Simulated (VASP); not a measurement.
# C (R-3m) in VASP: further runs

C is run at these levels: r2SCAN; tasks: single point.

Everything below comes from runs of VASP 6.6.1. Logs are shortened: lines on timing, memory, paths and dates and some standing lists are left out, and cuts for length are marked.

## (1) The cell of the first run

Symmetry: R-3m, No. 166, trigonal system. Conventional cell: a = 2.381 Å, b = 2.381 Å, c = 23.990 Å, α = 90.00°, β = 90.00°, γ = 120.00°. C (site symmetry 3m) has 3 C at 1.37 Å within 1.8 Å. C (site symmetry 3m) has 3 C at 1.37 Å within 1.8 Å.

## (2) Single point, r2SCAN

POSCAR

```
C
1.0
    1.1906318542      0.6874091321      7.9967816867
   -1.1906318542      0.6874091321      7.9967816867
    0.0000000000     -1.3748182641      7.9967816867
C
4
Direct
    0.9128300000      0.9128300000      0.9128300000
    0.2461500000      0.2461500000      0.2461500000
    0.7538500000      0.7538500000      0.7538500000
    0.0871700000      0.0871700000      0.0871700000
```

INCAR.step1

```
SYSTEM = C
PREC = Accurate
ENCUT = 520
ISMEAR = -1
SIGMA = 0.1
LREAL = .FALSE.
LASPH = .TRUE.
NELM = 60
NBANDS = 16
GGA = PE
ALGO = Normal
EDIFF = 1E-4
LWAVE = .TRUE.
LCHARG = .FALSE.
```

INCAR.step2

```
SYSTEM = C
PREC = Accurate
ENCUT = 520
EDIFF = 1E-6
ISMEAR = -1
SIGMA = 0.1
LREAL = .FALSE.
LASPH = .TRUE.
NELM = 60
ALGO = Normal
ISIF = 2
LWAVE = .FALSE.
LCHARG = .TRUE.
METAGGA = R2SCAN
LMIXTAU = .TRUE.
LELF = .TRUE.
LVHAR = .TRUE.
NBANDS = 16
ISTART = 1
```

KPOINTS

```
regular mesh
0
G
  11 11 11
  0 0 0
```

Potentials or basis: VASP PAW PBE potentials, release 64 (C).

Started as:

```console
$ cat potpaw_PBE.64/C/POTCAR > POTCAR
$ cp INCAR.step1 INCAR
$ mpirun -np 1 vasp_std > vasp.out
$ cp INCAR.step2 INCAR
$ mpirun -np 1 vasp_std > vasp.out
```

OUTCAR:

```text
SYSTEM = C
   PREC = Accurate
   ENCUT = 520
   EDIFF = 1E-6
   ISMEAR = -1
   LREAL = .FALSE.
   LASPH = .TRUE.
   NELM = 60
   ISIF = 2
   METAGGA = R2SCAN
   ISTART = 1

 ion  position               nearest neighbor table
   1  0.913  0.913  0.913-   2 1.37   2 1.37   2 1.37
   2  0.246  0.246  0.246-   1 1.37   1 1.37   1 1.37
   3  0.754  0.754  0.754-   4 1.37   4 1.37   4 1.37
   4  0.087  0.087  0.087-   3 1.37   3 1.37   3 1.37

  LATTYP: Found a trigonal (rhomboedric) cell.
 ALAT       =     8.1141020989
 COS(alpha) =     0.9569370225

  Lattice vectors:

 A1 = (   1.1906318542,   0.6874091321,   7.9967816867)
 A2 = (  -1.1906318542,   0.6874091321,   7.9967816867)
 A3 = (   0.0000000000,  -1.3748182641,   7.9967816867)

Analysis of symmetry for initial positions (statically):
=====================================================================
 Subroutine PRICEL returns:
 Original cell was already a primitive cell.

 Routine SETGRP: Setting up the symmetry group for a
 trigonal (rhombohedral) supercell.

 Subroutine GETGRP returns: Found 12 space group operations
 (whereof 12 operations were pure point group operations)
 out of a pool of 12 trial point group operations.

The static configuration has the point symmetry D_3d.

Analysis of symmetry for dynamics (positions and initial velocities):
=====================================================================
 Subroutine PRICEL returns:
 Original cell was already a primitive cell.

 Routine SETGRP: Setting up the symmetry group for a
 trigonal (rhombohedral) supercell.

 Subroutine GETGRP returns: Found 12 space group operations
 (whereof 12 operations were pure point group operations)
 out of a pool of 12 trial point group operations.

The dynamic configuration has the point symmetry D_3d.

 Subroutine INISYM returns: Found 12 space group operations
 (whereof 12 operations are pure point group operations),
 and found     1 'primitive' translations

----------------------------------------------------------------------------------------

                                     Primitive cell

  volume of cell :      39.2699

  direct lattice vectors                    reciprocal lattice vectors
     1.190631854  0.687409132  7.996781687     0.419945089  0.242456288  0.041683435
    -1.190631854  0.687409132  7.996781687    -0.419945089  0.242456288  0.041683435
     0.000000000 -1.374818264  7.996781687     0.000000000 -0.484912576  0.041683435

  length of vectors
     8.114102099  8.114102099  8.114101466     0.486699536  0.486699536  0.486700848

  position of ions in fractional coordinates (direct lattice)
     0.912830000  0.912830000  0.912830000
     0.246150000  0.246150000  0.246150000
     0.753850000  0.753850000  0.753850000
     0.087170000  0.087170000  0.087170000

  ion indices of the primitive-cell ions
   primitive index   ion index
                 1           1
                 2           2
                 3           3
                 4           4

----------------------------------------------------------------------------------------

 KPOINTS: regular mesh

Automatic generation of k-mesh.
 Grid dimensions read from file:
 generate k-points for:   11   11   11

 Generating k-lattice:

  Cartesian coordinates                     Fractional coordinates (reciprocal lattice)
     0.038176826  0.022041481  0.003789403     0.090909091  0.000000000 -0.000000000
    -0.038176826  0.022041481  0.003789403     0.000000000  0.090909091 -0.000000000
     0.000000000 -0.044082961  0.003789403    -0.000000000 -0.000000000  0.090909091

  Length of vectors
     0.044245412  0.044245412  0.044245532

  Shift w.r.t. Gamma in fractional coordinates (k-lattice)
     0.000000000  0.000000000  0.000000000

 Subroutine IBZKPT returns following result:
 ===========================================

 Found    146 irreducible k-points:

 Following reciprocal coordinates:
            Coordinates               Weight
  0.000000  0.000000  0.000000      1.000000
  0.090909  0.000000 -0.000000      6.000000
  0.181818  0.000000  0.000000      6.000000
  0.272727  0.000000 -0.000000      6.000000
  0.363636  0.000000  0.000000      6.000000
  0.454545  0.000000  0.000000      6.000000
[... 16 lines left out ...]
 -0.272727  0.181818  0.000000     12.000000
 -0.181818  0.181818  0.000000      6.000000
 [... further k-points ...]
   k-points           NKPTS =    146   k-points in BZ     NKDIM =    146   number of bands    NBANDS=     16
   number of dos      NEDOS =    301   number of ions     NIONS =      4
   total plane-waves  NPLWV = 216000
   dimension x,y,z NGX =    60 NGY =   60 NGZ =   60
   dimension x,y,z NGXF=   120 NGYF=  120 NGZF=  120
   ions per type =               4
   NGX,Y,Z   is equivalent  to a cutoff of  12.29, 12.29, 12.29 a.u.
   NGXF,Y,Z  is equivalent  to a cutoff of  24.59, 24.59, 24.59 a.u.
 SYSTEM =  C
   PREC   = accura    normal or accurate (medium, high low for compatibility)
   ISTART =      1    job   : 0-new  1-cont  2-samecut
   ICHARG =      0    charge: 1-file 2-atom 10-const
   ISPIN  =      1    spin polarized calculation?
   LNONCOLLINEAR =      F non collinear calculations
   LSORBIT =      F    spin-orbit coupling
   LASPH  =      T    aspherical Exc in radial PAW
   ENCUT  =  520.0 eV  38.22 Ry    6.18 a.u.  15.09 15.09 15.09*2*pi/ulx,y,z
   NELM   =     60;   NELMIN=  2; NELMDL=  0     # of ELM steps
   EDIFF  = 0.1E-05   stopping-criterion for ELM
   LREAL  =      F    real-space projection
   EDIFFG = 0.1E-04   stopping-criterion for IOM
   NSW    =      0    number of steps for IOM
   IBRION =     -1    ionic relax: 0-MD 1-quasi-New 2-CG
   NFREE  =      0    steps in history (QN), initial steepest desc. (CG)
   ISIF   =      2    stress and relaxation
   ISYM   =      2    0-nonsym 1-usesym 2-fastsym
   POTIM  = 0.5000    time-step for ionic-motion
   TEBEG  =    0.0;   TEEND  =   0.0 temperature during run
   PSTRESS=    0.0 pullay stress
   NELECT =      16.0000    total number of electrons
   NUPDOWN=      -1.0000    fix difference up-down
   EMIN   =  10.00;   EMAX   =-10.00  energy-range for DOS
   EFERMI =   0.00;   METHOD = LEGACY
   ISMEAR =    -1;   SIGMA  =   0.10  broadening in eV -4-tet -1-fermi 0-gaus
   EFERMI_NEDOS =   21; number of points for ismear=-14 and -15
   IALGO  =     38    algorithm
   IMIX   =      4    mixing-type and parameters
     AMIX     =   0.40;   BMIX     =  1.00
     AMIX_MAG =   1.60;   BMIX_MAG =  1.00
  volume/ion in A,a.u.               =       9.82        66.25
  Fermi-wavevector in a.u.,A,eV,Ry     =   1.213654  2.293474 20.040799  1.472957
  Thomas-Fermi vector in A             =   2.349100
   LORBIT       =      0    0 simple, 1 ext, 2 COOP (PROOUT), +10 PAW based schemes
   METAGGA = R2SCAN    functional components
   LHFCALC =     F    Hartree Fock is set to
   AEXX    =    0.0000 exact exchange contribution
   IVDW    =     0    specifies the selected vdW correction
   LEPSILON=     F    determine dielectric tensor
   LRPA    =     F    only Hartree local field effects (RPA)
 non-spin polarized calculation
  energy-cutoff  :      520.00
  volume of cell :       39.27
 maximum number of plane-waves:      1097
   NGX = 31   NGY = 31   NGZ = 31

 number of electron      16.0000000 magnetization

 Free energy of the ion-electron system (eV)
  ---------------------------------------------------
  ext. energy  EPLUGINS =         0.00000000
  ---------------------------------------------------
  free energy    TOTEN  =       -39.42773809 eV

  energy without entropy =      -39.42760313  energy(sigma->0) =      -39.42767061

 E-fermi :   3.7830     XC(G=0): -10.0492

 val. band max:        3.1013404534   @ k =  -0.1818   0.4545   0.0909
 cond. band min:       4.4898877613   @ k =  -0.3636   0.3636   0.0000
 fundamental gap:      1.3885473078
 Fermi energy:         3.7829903670

 k-point     1 :       0.0000    0.0000    0.0000
  band No.  band energies     occupation
      1     -17.8863      2.00000
      2     -17.8190      2.00000
      3      -5.3734      2.00000
      4      -4.6361      2.00000
      5       0.6136      2.00000
      6       0.6136      2.00000
[... 8 lines left out ...]
     15      15.6892      0.00000
     16      17.5455      0.00000

 k-point     2 :       0.0909    0.0000   -0.0000
  band No.  band energies     occupation
      1     -17.6666      2.00000
      2     -17.6006      2.00000
      3      -5.1026      2.00000
      4      -4.3740      2.00000
      5      -0.2488      2.00000
      6      -0.2438      2.00000
[... 8 lines left out ...]
     15      16.0167      0.00000
     16      16.6809      0.00000

 k-point     3 :       0.1818    0.0000    0.0000
  band No.  band energies     occupation
      1     -17.0105      2.00000
      2     -16.9481      2.00000
      3      -4.2979      2.00000
      4      -3.5961      2.00000
      5      -2.3658      2.00000
      6      -2.3559      2.00000
[... 8 lines left out ...]
     15      16.6109      0.00000
     16      16.6219      0.00000

 k-point     4 :       0.2727    0.0000   -0.0000
  band No.  band energies     occupation
      1     -15.9269      2.00000
      2     -15.8699      2.00000
      3      -4.9983      2.00000
      4      -4.9820      2.00000
      5      -2.9879      2.00000
      6      -2.3339      2.00000
[... 8 lines left out ...]
     15      18.1889      0.00000
     16      20.0019      0.00000

 k-point     5 :       0.3636    0.0000    0.0000
  band No.  band energies     occupation
      1     -14.4348      2.00000
      2     -14.3849      2.00000
      3      -7.6877      2.00000
      4      -7.6638      2.00000
      5      -2.8279      2.00000
      6      -2.8238      2.00000
[... 8 lines left out ...]
     15      19.7613      0.00000
     16      19.8322      0.00000

 k-point     6 :       0.4545    0.0000    0.0000
  band No.  band energies     occupation
      1     -12.5990      2.00000
      2     -12.5567      2.00000
      3     -10.1625      2.00000
      4     -10.1312      2.00000
      5      -3.2666      2.00000
      6      -3.2624      2.00000
[... 8 lines left out ...]
     15      16.7434      0.00000
     16      19.0975      0.00000
[... 267 lines left out ...]
 k-point    21 :      -0.4545    0.1818   -0.0000
  band No.  band energies     occupation
      1     -12.0119      2.00000
      2     -11.9769      2.00000
      3      -9.6512      2.00000
      4      -9.6189      2.00000
      5      -5.6048      2.00000
      6      -5.5951      2.00000
[... 8 lines left out ...]
     15      17.1204      0.00000
     16      17.8438      0.00000

 k-point    22 :      -0.3636    0.1818   -0.0000
  band No.  band energies     occupation
      1     -12.0159      2.00000
      2     -11.9729      2.00000
      3      -9.6476      2.00000
      4      -9.6226      2.00000
      5      -5.6051      2.00000
      6      -5.5948      2.00000
[... 8 lines left out ...]
     15      17.0725      0.00000
     16      18.3051      0.00000

 k-point    23 :      -0.2727    0.1818    0.0000
  band No.  band energies     occupation
      1     -13.8132      2.00000
      2     -13.7630      2.00000
      3      -7.3685      2.00000
      4      -7.3505      2.00000
      5      -5.0837      2.00000
      6      -5.0732      2.00000
[... 8 lines left out ...]
     15      18.5721      0.00000
     16      19.0205      0.00000

 k-point    24 :      -0.1818    0.1818    0.0000
  band No.  band energies     occupation
      1     -15.2861      2.00000
      2     -15.2300      2.00000
      3      -5.2639      2.00000
      4      -5.2516      2.00000
      5      -3.8709      2.00000
      6      -3.8616      2.00000
[... 8 lines left out ...]
     15      17.6137      0.00000
     16      17.6985      0.00000

 [... further k-points ...]
[... 5 lines left out ...]
  --------------------------------------------------------------------------------------
  -------------------------------------------------------------------------------------
  Total        9.5637348      9.5636655     -0.1861140      0.0000000     -0.0000000      0.0000000
  in kB      390.1924148    390.1895886     -7.5932944      0.0000000     -0.0000000      0.0000000
  external PRESSURE =     257.5962363 kB  Pullay stress =       0.0000000 kB

 VOLUME and BASIS-vectors are now :
 -----------------------------------------------------------------------------
  energy-cutoff  :      520.00
  volume of cell :       39.27
      direct lattice vectors                 reciprocal lattice vectors
     1.190631854  0.687409132  7.996781687     0.419945089  0.242456288  0.041683435
    -1.190631854  0.687409132  7.996781687    -0.419945089  0.242456288  0.041683435
     0.000000000 -1.374818264  7.996781687     0.000000000 -0.484912576  0.041683435

 POSITION                                       TOTAL-FORCE (eV/Angst)
 -----------------------------------------------------------------------------------
      0.00000      0.00000     21.89911        -0.000000      0.000000      0.002811
      0.00000      0.00000      5.90522        -0.000000      0.000000      0.014364
      0.00000      0.00000     18.08512        -0.000000     -0.000000     -0.014364
      0.00000      0.00000      2.09124         0.000000     -0.000000     -0.002811
 -----------------------------------------------------------------------------------
    total drift:                               -0.000000      0.000000     -0.000000

  FREE ENERGIE OF THE ION-ELECTRON SYSTEM (eV)
  ---------------------------------------------------
  free  energy   TOTEN  =       -39.4277380933 eV

  energy  without entropy=      -39.4276031255  energy(sigma->0) =      -39.42767061
```

It took 22 min on 1 thread of Intel Xeon Platinum 8488C (Sapphire Rapids), shared host; peak memory 0.54 GiB.

What came out:

| Item | Value |
| --- | --- |
| Free energy | -39.4277 eV |
| Pressure | 25.8 GPa |
| Largest force | 0.014 eV/Å |

Forces in eV/Å, atoms in the order of the input:
```
C    0.000  0.000  0.003
C    0.000  0.000  0.014
C    0.000  0.000 -0.014
C    0.000  0.000 -0.003
```

Caveat: the stress differs along the axes, from -1 to 39 GPa; the PAW data sets were made with another functional, which shifts forces and pressure a little.

## (3) Single point, r2SCAN

This run uses another cell than the first one, of 10.09 Å³/atom.

POSCAR

```
C
1.0
    1.2015556924      0.6937159901      8.0701507546
   -1.2015556924      0.6937159901      8.0701507546
    0.0000000000     -1.3874319803      8.0701507546
C
4
Direct
    0.9128300000      0.9128300000      0.9128300000
    0.2461500000      0.2461500000      0.2461500000
    0.7538500000      0.7538500000      0.7538500000
    0.0871700000      0.0871700000      0.0871700000
```

INCAR.step1

```
SYSTEM = C
  PREC = Accurate
  ENCUT = 520
  ISMEAR = -1
  SIGMA = 0.1
  LREAL = .FALSE.
  LASPH = .TRUE.
  NELM = 100
  NBANDS = 16
  GGA = PE
  ALGO = Normal
  EDIFF = 1E-4
  LWAVE = .TRUE.
  LCHARG = .FALSE.
```

INCAR.step2

```
SYSTEM = C
  PREC = Accurate
  ENCUT = 520
  EDIFF = 1E-6
  ISMEAR = -1
  SIGMA = 0.1
  LREAL = .FALSE.
  LASPH = .TRUE.
  NELM = 100
  ALGO = Normal
  ISIF = 2
  LWAVE = .FALSE.
  LCHARG = .FALSE.
  METAGGA = R2SCAN
  LMIXTAU = .TRUE.
  NBANDS = 16
  ISTART = 1
```

KPOINTS

```
Automatic mesh
0
G
  11 11 11
  0 0 0
```

Potentials or basis: VASP PAW PBE potentials, release 64 (C).

Started as:

```console
$ cat potpaw_PBE.64/C/POTCAR > POTCAR
$ cp INCAR.step1 INCAR
$ mpirun -np 1 vasp_std > vasp.out
$ cp INCAR.step2 INCAR
$ mpirun -np 1 vasp_std > vasp.out
```

It took 51 min on 1 thread of Intel Xeon Platinum 8488C (Sapphire Rapids), shared host; peak memory 0.59 GiB.

The run converged. Its results:

```yaml
Free_energy: -39.5751 eV
Pressure: 17.4 GPa
Largest_force: 0.013 eV/Å
```

Forces in eV/Å, atoms in the order of the input:
```
C    0.000  0.000  0.001
C    0.000  0.000  0.013
C    0.000  0.000 -0.013
C    0.000  0.000 -0.001
```

Stress tensor (GPa, compression positive):
```
26.49  0.00  0.00
 0.00 26.49  0.00
 0.00  0.00 -0.75
```

Caveat: the stress differs along the axes, from -1 to 26 GPa; the PAW data sets were made with another functional, which shifts forces and pressure a little.

(Part 1 of 2 ends here.)
